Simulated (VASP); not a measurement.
# YIn (Pm-3m) in VASP: a series of runs

YIn is run at these levels: LDA; tasks: relaxation of volume and atoms at fixed shape, single point.

Everything below comes from runs of VASP 6.6.1. Logs are shortened: lines on timing, memory, paths and dates and some standing lists are left out, and cuts for length are marked.

**1. The cell of the first run**

Symmetry: Pm-3m, No. 221, cubic system. Conventional cell: a = 3.810 Å, b = 3.810 Å, c = 3.810 Å, α = 90.00°, β = 90.00°, γ = 90.00°. Y (site symmetry m-3m) has 8 In at 3.30 Å and 6 Y at 3.81 Å within 4.3 Å. In (site symmetry m-3m) has 8 Y at 3.30 Å and 6 In at 3.81 Å within 4.3 Å.

**2. Relaxation of volume and atoms at fixed shape, LDA**

Contents of INCAR:

```
SYSTEM = YIn
ALGO = Normal
EDIFF = 1E-7
EDIFFG = -0.01
ENCUT = 500
GGA = CA
GGA_COMPAT = .False.
IBRION = 2
ISIF = 8
ISMEAR = -1
LASPH = .True.
LCHARG = .False.
LREAL = .False.
LWAVE = .False.
NELM = 120
NELMIN = 4
NSW = 60
PREC = Accurate
SIGMA = 0.05
```

Contents of KPOINTS:

```
k-points
0
Gamma
  5 5 5
  0 0 0
```

Contents of POSCAR:

```
YIn
1.0
    3.8100000000      0.0000000000      0.0000000000
    0.0000000000      3.8100000000      0.0000000000
    0.0000000000      0.0000000000      3.8100000000
Y In
1 1
Direct
    0.5000000000      0.5000000000      0.5000000000
    0.0000000000      0.0000000000      0.0000000000
```

Potentials or basis: VASP PAW LDA potentials, release 64 (Y_sv, In_d).

Launch:

```bash
cat potpaw_LDA.64/Y_sv/POTCAR potpaw_LDA.64/In_d/POTCAR > POTCAR
mpirun -np 1 vasp_std > vasp.out
```

OUTCAR:

```text
SYSTEM = YIn
   EDIFF = 1E-7
   EDIFFG = -0.01
   ENCUT = 500
   GGA = CA
   IBRION = 2
   ISIF = 8
   ISMEAR = -1
   LASPH = .True.
   LREAL = .False.
   NELM = 120
   NELMIN = 4
   NSW = 60
   PREC = Accurate

 ion  position               nearest neighbor table
   1  0.500  0.500  0.500-   2 3.30   2 3.30   2 3.30   2 3.30   2 3.30   2 3.30   2 3.30   2 3.30

   2  0.000  0.000  0.000-   1 3.30   1 3.30   1 3.30   1 3.30   1 3.30   1 3.30   1 3.30   1 3.30

  LATTYP: Found a simple cubic cell.
 ALAT       =     3.8100000000

  Lattice vectors:

 A1 = (   3.8100000000,   0.0000000000,   0.0000000000)
 A2 = (   0.0000000000,   3.8100000000,   0.0000000000)
 A3 = (   0.0000000000,   0.0000000000,   3.8100000000)

Analysis of symmetry for initial positions (statically):
=====================================================================
 Subroutine PRICEL returns:
 Original cell was already a primitive cell.

 Routine SETGRP: Setting up the symmetry group for a
 simple cubic supercell.

 Subroutine GETGRP returns: Found 48 space group operations
 (whereof 48 operations were pure point group operations)
 out of a pool of 48 trial point group operations.

The static configuration has the point symmetry O_h .

Analysis of symmetry for dynamics (positions and initial velocities):
=====================================================================
 Subroutine PRICEL returns:
 Original cell was already a primitive cell.

 Routine SETGRP: Setting up the symmetry group for a
 simple cubic supercell.

 Subroutine GETGRP returns: Found 48 space group operations
 (whereof 48 operations were pure point group operations)
 out of a pool of 48 trial point group operations.

The dynamic configuration has the point symmetry O_h .

 Subroutine INISYM returns: Found 48 space group operations
 (whereof 48 operations are pure point group operations),
 and found     1 'primitive' translations

----------------------------------------------------------------------------------------

                                     Primitive cell

  volume of cell :      55.3063

  direct lattice vectors                    reciprocal lattice vectors
[... 56 lines left out ...]
   total plane-waves  NPLWV =  21952
   dimension x,y,z NGX =    28 NGY =   28 NGZ =   28
   dimension x,y,z NGXF=    56 NGYF=   56 NGZF=   56
   ions per type =               1   1
   NGX,Y,Z   is equivalent  to a cutoff of  12.22, 12.22, 12.22 a.u.
   NGXF,Y,Z  is equivalent  to a cutoff of  24.44, 24.44, 24.44 a.u.
 SYSTEM =  YIn
   PREC   = accura    normal or accurate (medium, high low for compatibility)
   ISTART =      0    job   : 0-new  1-cont  2-samecut
   ICHARG =      2    charge: 1-file 2-atom 10-const
   ISPIN  =      1    spin polarized calculation?
   LNONCOLLINEAR =      F non collinear calculations
   LSORBIT =      F    spin-orbit coupling
   LASPH  =      T    aspherical Exc in radial PAW
   ENCUT  =  500.0 eV  36.75 Ry    6.06 a.u.   6.95  6.95  6.95*2*pi/ulx,y,z
   NELM   =    120;   NELMIN=  4; NELMDL= -5     # of ELM steps
   EDIFF  = 0.1E-06   stopping-criterion for ELM
   LREAL  =      F    real-space projection
   EDIFFG = -.1E-01   stopping-criterion for IOM
   NSW    =     60    number of steps for IOM
   IBRION =      2    ionic relax: 0-MD 1-quasi-New 2-CG
   NFREE  =      1    steps in history (QN), initial steepest desc. (CG)
   ISIF   =      8    stress and relaxation
   ISYM   =      2    0-nonsym 1-usesym 2-fastsym
   POTIM  = 0.5000    time-step for ionic-motion
   TEBEG  =    0.0;   TEEND  =   0.0 temperature during run
   PSTRESS=    0.0 pullay stress
   NELECT =      24.0000    total number of electrons
   NUPDOWN=      -1.0000    fix difference up-down
   EMIN   =  10.00;   EMAX   =-10.00  energy-range for DOS
   EFERMI =   0.00;   METHOD = LEGACY
   ISMEAR =    -1;   SIGMA  =   0.05  broadening in eV -4-tet -1-fermi 0-gaus
   EFERMI_NEDOS =   21; number of points for ismear=-14 and -15
   IALGO  =     38    algorithm
   IMIX   =      4    mixing-type and parameters
     AMIX     =   0.40;   BMIX     =  1.00
     AMIX_MAG =   1.60;   BMIX_MAG =  1.00
  volume/ion in A,a.u.               =      27.65       186.61
  Fermi-wavevector in a.u.,A,eV,Ry     =   1.239425  2.342174 20.900922  1.536174
  Thomas-Fermi vector in A             =   2.373909
   LORBIT       =      0    0 simple, 1 ext, 2 COOP (PROOUT), +10 PAW based schemes
   GGA     = CA    functional components
   LHFCALC =     F    Hartree Fock is set to
   AEXX    =    0.0000 exact exchange contribution
   IVDW    =     0    specifies the selected vdW correction
   LEPSILON=     F    determine dielectric tensor
   LRPA    =     F    only Hartree local field effects (RPA)
 conjugate gradient relaxation of ions
 non-spin polarized calculation
  energy-cutoff  :      500.00
  volume of cell :       55.31
 maximum number of plane-waves:      1413
 NGX is ok and might be reduce to    28

--------------------------------------- Ionic step        1  -------------------------------------------

 number of electron      23.9999988 magnetization

 Free energy of the ion-electron system (eV)
  ---------------------------------------------------
  ext. energy  EPLUGINS =         0.00000000
  ---------------------------------------------------
  free energy    TOTEN  =       -11.21553926 eV

  energy without entropy =      -11.20053081  energy(sigma->0) =      -11.20803504

------------------------ aborting loop because EDIFF is reached ----------------------------------------

  FORCE on cell =-STRESS in cart. coord.  units (eV):
  Direction    XX          YY          ZZ          XY          YZ          ZX
  --------------------------------------------------------------------------------------
  -------------------------------------------------------------------------------------
  Total       -2.0516329     -2.0516329     -2.0516329      0.0000000     -0.0000000     -0.0000000
  in kB      -59.4340491    -59.4340491    -59.4340491      0.0000000     -0.0000000     -0.0000000
  external PRESSURE =     -59.4340491 kB  Pullay stress =       0.0000000 kB
[... 59 lines left out ...]
--------------------------------------- Ionic step        3  -------------------------------------------

 number of electron      24.0000011 magnetization

 Free energy of the ion-electron system (eV)
  ---------------------------------------------------
  ext. energy  EPLUGINS =         0.00000000
  ---------------------------------------------------
  free energy    TOTEN  =       -11.33328917 eV

  energy without entropy =      -11.32271547  energy(sigma->0) =      -11.32800232

 E-fermi :   6.1446     XC(G=0): -10.8145

 val. band max:        6.0598987444   @ k =   0.2000   0.0000   0.0000
 cond. band min:       6.2681389241   @ k =   0.2000   0.2000   0.2000
 fundamental gap:      0.2082401798
 Fermi energy:         6.1446240975

 k-point     1 :       0.0000    0.0000    0.0000
  band No.  band energies     occupation
      1     -36.2673      2.00000
      2     -16.3085      2.00000
      3     -16.3085      2.00000
      4     -16.3085      2.00000
      5      -8.0177      2.00000
      6      -8.0177      2.00000
[... 208 lines left out ...]
  FREE ENERGIE OF THE ION-ELECTRON SYSTEM (eV)
  ---------------------------------------------------
  free  energy   TOTEN  =       -11.3332891681 eV

  energy  without entropy=      -11.3227154733  energy(sigma->0) =      -11.32800232

 reached required accuracy - stopping structural energy minimisation
```

OSZICAR:

```text
N       E                     dE             d eps       ncg     rms          rms(c)
DAV:   1     0.153627208466E+03    0.15363E+03   -0.12093E+04   320   0.170E+03
DAV:   2    -0.115306739913E+01   -0.15478E+03   -0.15304E+03   328   0.381E+02
DAV:   3    -0.114835087814E+02   -0.10330E+02   -0.10314E+02   584   0.877E+01
[... 33 lines left out ...]
DAV:   6    -0.113329399452E+02   -0.76093E-03   -0.63193E-04   488   0.171E-01    0.194E-01
DAV:   7    -0.113332839020E+02   -0.34396E-03   -0.48957E-04   496   0.138E-01    0.332E-02
DAV:   8    -0.113332889575E+02   -0.50555E-05   -0.21229E-05   432   0.323E-02    0.120E-02
DAV:   9    -0.113332891797E+02   -0.22225E-06   -0.17928E-06   456   0.818E-03    0.408E-03
DAV:  10    -0.113332891681E+02    0.11636E-07   -0.61368E-08   232   0.218E-03
   3 F= -.11333289E+02 E0= -.11328002E+02  d E =-.117750E+00
```

CONTCAR:

```text
YIn
   1.00000000000000
     3.6732096046781302    0.0000000000000000    0.0000000000000000
     0.0000000000000000    3.6732096046781302    0.0000000000000000
     0.0000000000000000    0.0000000000000000    3.6732096046781302
  Y               In
     1     1
Direct
     0.5000000000000000    0.5000000000000000    0.5000000000000000
     0.0000000000000000    0.0000000000000000    0.0000000000000000

  0.00000000E+00  0.00000000E+00  0.00000000E+00
  0.00000000E+00  0.00000000E+00  0.00000000E+00
```

Run time: 24 s. Hardware: 1 thread of Intel Xeon 8481C, shared host; peak memory 0.16 GiB.

Results:

* Free energy: -11.3333 eV
* Relaxed volume: 24.78 Å³/atom
* Relaxed cell: a = 3.673 Å, b = 3.673 Å, c = 3.673 Å, α = 90.00°, β = 90.00°, γ = 90.00°
* Space group after relaxing (to 0.1 Å): Pm-3m (No. 221)
* Energy gained by relaxing: 58.9 meV/atom
* Ionic steps: 3
* Pressure after relaxing: 0.0 GPa
* Band gap on the k mesh: zero (bands 12 and 13 overlap by 0.31 eV)

Step by step:
| step | energy change (eV) | largest force (eV/Å) | pressure (GPa) | volume (Å³) |
| --- | --- | --- | --- | --- |
| 1 | 0.0000 | 0.0000 | -5.94 | 55.31 |
| 2 | -0.0975 | 0.0000 | 3.22 | 47.49 |
| 3 | -0.1177 | 0.0000 | 0.03 | 49.56 |

Final structure:
```yaml
crystal:
  lattice:
    - [3.67321, 0.00000, 0.00000]
    - [0.00000, 3.67321, 0.00000]
    - [0.00000, 0.00000, 3.67321]
  atoms:
    - { symbol: Y, position: [0.50000, 0.50000, 0.50000] }
    - { symbol: In, position: [0.00000, 0.00000, 0.00000] }
```

Caveat: spin-orbit coupling is left out, which moves the levels of the heavy elements.

**3. Single point, LDA**

This run uses another cell than the first one, of 24.77 Å³/atom.

Contents of INCAR:

```
PREC = Accurate
ENCUT = 500
EDIFF = 1E-6
ISMEAR = -1
SIGMA = 0.05
LREAL = False
LASPH = True
NELM = 120
ALGO = Normal
ISIF = 2
LWAVE = False
LCHARG = True
GGA = CA
LELF = True
LVHAR = True
NBANDS = 19
GGA_COMPAT = False
```

Contents of KPOINTS:

```
Automatic mesh
0
Gamma
  5 5 5
```

Contents of POSCAR:

```
YIn
1.0
    3.6729383585      0.0000000000      0.0000000000
    0.0000000000      3.6729383585      0.0000000000
    0.0000000000      0.0000000000      3.6729383585
Y In
1 1
Direct
    0.5000000000      0.5000000000      0.5000000000
    0.0000000000      0.0000000000      0.0000000000
```

Potentials or basis: VASP PAW LDA potentials, release 64 (Y_sv, In_d).

Launch:

```bash
cat potpaw_LDA.64/Y_sv/POTCAR potpaw_LDA.64/In_d/POTCAR > POTCAR
mpirun -np 1 vasp_std > vasp.out
```

It took 10 s on 1 thread of Intel Xeon 8481C, shared host; peak memory 0.15 GiB.

Results (log left out):

| Quantity | Value |
| --- | --- |
| Free energy | -11.3318 eV |
| Pressure | 0.1 GPa |
| Band gap on the k mesh | zero (bands 12 and 13 overlap by 0.31 eV) |

Levels at points of the mesh, in eV from the Fermi level:
```tsv
k point	band 9	band 10	band 11	band 12	band 13	band 14	band 15	band 16
(0.00, 0.00, 0.00)	-14.05	-8.13	-0.22	-0.22	3.39	3.39	3.39	3.82
```

Caveat: spin-orbit coupling is left out, which moves the levels of the heavy elements.

The gap in the log of VASP goes by the Fermi energy; the results here count the filled bands.